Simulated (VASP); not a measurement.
Write the native input for VASP 6.6.1 that does the following.

```yaml
Task: single point
Functional: r2SCAN
Potentials_or_basis: VASP PAW PBE potentials, release 64 (Ni)
Cutoff: 520 eV
k_mesh: 16 × 16 × 16
Occupations: fermi-dirac, width 0.1 eV
Spin: no spin polarisation
Dipole_correction: no
Further_INCAR_settings: ALGO = Normal; EDIFF = 1e-07; NBANDS = 11
```

Crystal: Ni.

```
Ni
1.0
     0.00000    1.70834    1.70834
     1.70834    0.00000    1.70834
     1.70834    1.70834    0.00000
Ni
1
Direct
  0.00000 0.00000 0.00000
```

These files were run (other wordings do the same):

POSCAR

```
Ni
1.0
    0.0000000000      1.7083432753      1.7083432753
    1.7083432753      0.0000000000      1.7083432753
    1.7083432753      1.7083432753      0.0000000000
Ni
1
Direct
    0.0000000000      0.0000000000      0.0000000000
```

INCAR.step1

```
  ALGO = Normal
  EDIFF = 1E-4
  ENCUT = 520
  GGA = PE
  ISMEAR = -1
  LASPH = True
  LCHARG = False
  LREAL = False
  LWAVE = True
  NBANDS = 11
  NELM = 60
  PREC = Accurate
  SIGMA = 0.1
```

INCAR.step2

```
  ALGO = Normal
  EDIFF = 1E-7
  ENCUT = 520
  ISIF = 2
  ISMEAR = -1
  ISTART = 1
  LASPH = True
  LCHARG = False
  LMIXTAU = True
  LREAL = False
  LWAVE = False
  METAGGA = R2SCAN
  NBANDS = 11
  NELM = 60
  PREC = Accurate
  SIGMA = 0.1
```

KPOINTS

```
k-points
0
Gamma
  16 16 16
```

Potentials or basis: VASP PAW PBE potentials, release 64 (Ni).

Command:

```bash
$ cat potpaw_PBE.64/Ni/POTCAR > POTCAR
$ cp INCAR.step1 INCAR
$ mpirun -np 1 vasp_std > vasp.out
$ cp INCAR.step2 INCAR
$ mpirun -np 1 vasp_std > vasp.out
```

It gave:

```yaml
Pressure: 11.7 GPa
Band_gap_on_the_k_mesh: zero (bands 5 and 6 overlap by 1.20 eV)
```

Caveat: the cell stands under pressure; the PAW data sets were made with another functional, which shifts forces and pressure a little; the run has no spin polarisation.

It took 58 s on 1 thread of AMD EPYC 7R13 Processor (Zen 3), on a shared host, peak memory 0.1 GiB.
